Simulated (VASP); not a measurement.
# CmCoGe (P-6m2) in VASP: single point with PBEsol

Aim: the single point of CmCoGe with PBEsol.

Program: VASP 6.6.1. These are calculated values, not measurements. Logs are shortened: lines on timing, memory, paths and dates and some standing lists are left out, and cuts for length are marked.

## (1) The cell of the first run

Symmetry: P-6m2, No. 187, hexagonal system. The conventional cell has a = 4.079 Å, b = 4.079 Å, c = 3.761 Å, α = 90.00°, β = 90.00°, γ = 120.00°. Cm (site symmetry -6m2) has 6 Ge at 3.01 Å and 6 Co at 3.01 Å and 8 Cm at 3.76 to 4.08 Å within 4.1 Å. Within 3.1 Å of Co (site symmetry -6m2) lie 3 Ge at 2.36 Å and 6 Cm at 3.01 Å. Ge (site symmetry -6m2) has 3 Co at 2.36 Å and 6 Cm at 3.01 Å within 3.1 Å.

## (2) Single point, PBEsol, collinear spin

INCAR reads:

```
PREC = Accurate
ENCUT = 520
EDIFF = 1E-7
ISMEAR = 0
SIGMA = 0.05
LREAL = False
LASPH = True
NELM = 150
ALGO = Normal
ISIF = 2
LWAVE = False
LCHARG = False
ISPIN = 2
MAGMOM = 7.23 -0.19 0
LORBIT = 11
LMAXMIX = 6
GGA = PS
NBANDS = 32
```

KPOINTS reads:

```
regular mesh
0
Gamma
  10 10 8
```

POSCAR reads:

```
CmCoGe
1.0
    4.0792978647      0.0000000000      0.0000000000
   -2.0396489323      3.5327755805      0.0000000000
    0.0000000000      0.0000000000      3.7610918753
Cm Co Ge
1 1 1
Direct
    0.0000000000      0.0000000000      0.0000000000
    0.6666666667      0.3333333333      0.5000000000
    0.3333333333      0.6666666667      0.5000000000
```

Potentials or basis: VASP PAW PBE potentials, release 64 (Cm, Co, Ge_d).

Run with:

```
cat potpaw_PBE.64/Cm/POTCAR potpaw_PBE.64/Co/POTCAR potpaw_PBE.64/Ge_d/POTCAR > POTCAR
mpirun -np 1 vasp_std > vasp.out
```

OUTCAR:

```text
PREC = Accurate
   ENCUT = 520
   EDIFF = 1E-7
   ISMEAR = 0
   LREAL = False
   LASPH = True
   NELM = 150
   ISIF = 2
   ISPIN = 2
   LORBIT = 11
   GGA = PS

 ion  position               nearest neighbor table
   1  0.000  0.000  0.000-   2 3.01   3 3.01   2 3.01   3 3.01   2 3.01   2 3.01   3 3.01   3 3.01
                             2 3.01   2 3.01   3 3.01   3 3.01
   2  0.667  0.333  0.500-   3 2.36   3 2.36   3 2.36   1 3.01   1 3.01   1 3.01   1 3.01   1 3.01
                             1 3.01
   3  0.333  0.667  0.500-   2 2.36   2 2.36   2 2.36   1 3.01   1 3.01   1 3.01   1 3.01   1 3.01
                             1 3.01

  LATTYP: Found a hexagonal cell.
 ALAT       =     4.0792978647
 C/A-ratio  =     0.9219949119

  Lattice vectors:

 A1 = (   4.0792978647,   0.0000000000,   0.0000000000)
 A2 = (  -2.0396489323,   3.5327755805,   0.0000000000)
 A3 = (   0.0000000000,   0.0000000000,   3.7610918753)

Analysis of symmetry for initial positions (statically):
=====================================================================
 Subroutine PRICEL returns:
 Original cell was already a primitive cell.

 Routine SETGRP: Setting up the symmetry group for a
 hexagonal supercell.

 Subroutine GETGRP returns: Found 12 space group operations
 (whereof 12 operations were pure point group operations)
 out of a pool of 24 trial point group operations.

The static configuration has the point symmetry D_3h.

Analysis of symmetry for dynamics (positions and initial velocities):
=====================================================================
 Subroutine PRICEL returns:
 Original cell was already a primitive cell.

 Routine SETGRP: Setting up the symmetry group for a
 hexagonal supercell.

 Subroutine GETGRP returns: Found 12 space group operations
 (whereof 12 operations were pure point group operations)
 out of a pool of 24 trial point group operations.

The dynamic configuration has the point symmetry D_3h.

Analysis of structural, dynamic, and magnetic symmetry:
=====================================================================
 Subroutine PRICEL returns:
 Original cell was already a primitive cell.

 Routine SETGRP: Setting up the symmetry group for a
 hexagonal supercell.

 Subroutine GETGRP returns: Found 12 space group operations
 (whereof 12 operations were pure point group operations)
 out of a pool of 24 trial point group operations.

The overall configuration has the point symmetry D_3h.

[... 126 lines left out ...]
   LHFCALC =     F    Hartree Fock is set to
   AEXX    =    0.0000 exact exchange contribution
   IVDW    =     0    specifies the selected vdW correction
   LEPSILON=     F    determine dielectric tensor
   LRPA    =     F    only Hartree local field effects (RPA)
 spin polarized calculation
 Gauss-broadening in eV      SIGMA  =   0.05
  energy-cutoff  :      520.00
  volume of cell :       54.20
 maximum number of plane-waves:      1478
   NGX = 15   NGY = 15   NGZ = 13

 number of electron      40.9999969 magnetization       0.0740016

 number of electron      40.9999969 magnetization      -0.2369395

 Free energy of the ion-electron system (eV)
  ---------------------------------------------------
  ext. energy  EPLUGINS =         0.00000000
  ---------------------------------------------------
  free energy    TOTEN  =       -28.40295600 eV

  energy without entropy =      -28.39338827  energy(sigma->0) =      -28.39817213

 E-fermi :   9.2191     XC(G=0): -12.2301

 val. band max:        9.2180640433   @ k =   0.3000   0.2000   0.3750
 cond. band min:       9.2246885946   @ k =   0.4000  -0.0000   0.1250
 fundamental gap:      0.0066245513
 Fermi energy:         9.2191104976

 spin component 1

 k-point     1 :       0.0000    0.0000    0.0000
  band No.  band energies     occupation
      1     -40.1273      1.00000
      2     -14.5406      1.00000
      3     -14.5148      1.00000
      4     -14.5148      1.00000
      5     -14.4810      1.00000
      6     -14.4810      1.00000
[... 829 lines left out ...]
     31      17.6197      0.00000
     32      18.7720      0.00000

 [... further k-points ...]

 spin component 2

 k-point     1 :       0.0000    0.0000    0.0000
  band No.  band energies     occupation
      1     -40.1993      1.00000
      2     -14.5448      1.00000
      3     -14.5158      1.00000
      4     -14.5158      1.00000
      5     -14.4784      1.00000
      6     -14.4784      1.00000
[... 829 lines left out ...]
     31      17.6321      0.00000
     32      18.7569      0.00000

 [... further k-points ...]

------------------------ aborting loop because EDIFF is reached ----------------------------------------

  FORCE on cell =-STRESS in cart. coord.  units (eV):
  Direction    XX          YY          ZZ          XY          YZ          ZX
  --------------------------------------------------------------------------------------
  -------------------------------------------------------------------------------------
  Total       -2.4717708     -2.4717708     -2.9666204     -0.0000000     -0.0000000      0.0000000
  in kB      -73.0639888    -73.0639888    -87.6914286     -0.0000000     -0.0000000      0.0000000
  external PRESSURE =     -77.9398021 kB  Pullay stress =       0.0000000 kB

 VOLUME and BASIS-vectors are now :
 -----------------------------------------------------------------------------
  energy-cutoff  :      520.00
  volume of cell :       54.20
      direct lattice vectors                 reciprocal lattice vectors
     4.079297865  0.000000000  0.000000000     0.245140226  0.141531775  0.000000000
    -2.039648932  3.532775581  0.000000000     0.000000000  0.283063551  0.000000000
     0.000000000  0.000000000  3.761091875     0.000000000  0.000000000  0.265880237

 POSITION                                       TOTAL-FORCE (eV/Angst)
 -----------------------------------------------------------------------------------
      0.00000      0.00000      0.00000        -0.000000     -0.000000      0.000000
      2.03965      1.17759      1.88055        -0.000000      0.000000      0.000000
     -0.00000      2.35518      1.88055         0.000000     -0.000000      0.000000
 -----------------------------------------------------------------------------------
    total drift:                                0.000000     -0.000000     -0.000000

  FREE ENERGIE OF THE ION-ELECTRON SYSTEM (eV)
  ---------------------------------------------------
  free  energy   TOTEN  =       -28.4029559984 eV

  energy  without entropy=      -28.3933882675  energy(sigma->0) =      -28.39817213

 total charge

# of ion       s       p       d       f       tot
--------------------------------------------------
    1        2.175   6.215   0.745   7.169  16.304
    2        0.489   0.416   7.402   0.000   8.306
    3        1.135   1.330  10.051   0.000  12.516
--------------------------------------------------
tot          3.799   7.960  18.198   7.169  37.127

 magnetization (x)

# of ion       s       p       d       f       tot
--------------------------------------------------
    1        0.002  -0.001  -0.002  -0.119  -0.120
    2       -0.004   0.013  -0.130   0.000  -0.121
    3        0.001  -0.001  -0.002   0.000  -0.002
--------------------------------------------------
tot         -0.001   0.011  -0.133  -0.119  -0.242
```

OSZICAR:

```text
N       E                     dE             d eps       ncg     rms          rms(c)
DAV:   1     0.313467445056E+03    0.31347E+03   -0.17521E+04 10400   0.266E+03
DAV:   2     0.140716102389E+02   -0.29940E+03   -0.27770E+03  9056   0.523E+02
DAV:   3    -0.490774172343E+02   -0.63149E+02   -0.61836E+02 10312   0.167E+02
[... 13 lines left out ...]
DAV:  63    -0.284029429605E+02   -0.59272E-05   -0.33716E-05 13792   0.399E-02    0.298E-02
DAV:  64    -0.284029536595E+02   -0.10699E-04   -0.12374E-05 13344   0.267E-02    0.150E-02
DAV:  65    -0.284029540432E+02   -0.38364E-06   -0.46145E-06 12808   0.137E-02    0.126E-02
DAV:  66    -0.284029559601E+02   -0.19169E-05   -0.51993E-06 12168   0.180E-02    0.565E-03
DAV:  67    -0.284029559984E+02   -0.38344E-07   -0.46051E-07  7800   0.450E-03
   1 F= -.28402956E+02 E0= -.28398172E+02  d E =-.956773E-02  mag=    -0.2367
```

Run time: 18 min. Hardware: 1 thread of AMD EPYC 7R13 (Zen 3), shared host; peak memory 0.33 GiB.

What came out:

```
Free energy                                           : -28.4030 eV
Pressure                                              : -7.8 GPa
Net moment                                            : -0.24 μB per cell
Site moments                                          : Cm -0.12; Co -0.12; Ge -0.00 μB
Valence electrons inside the program's atomic spheres : Cm 16.30; Co 8.31; Ge 12.52
```

Caveat: the magnetic or orbital state may not be the lowest; the cell stands under tension; the PAW data sets were made with another functional, which shifts forces and pressure a little; spin-orbit coupling is left out, which moves the levels of the heavy elements.
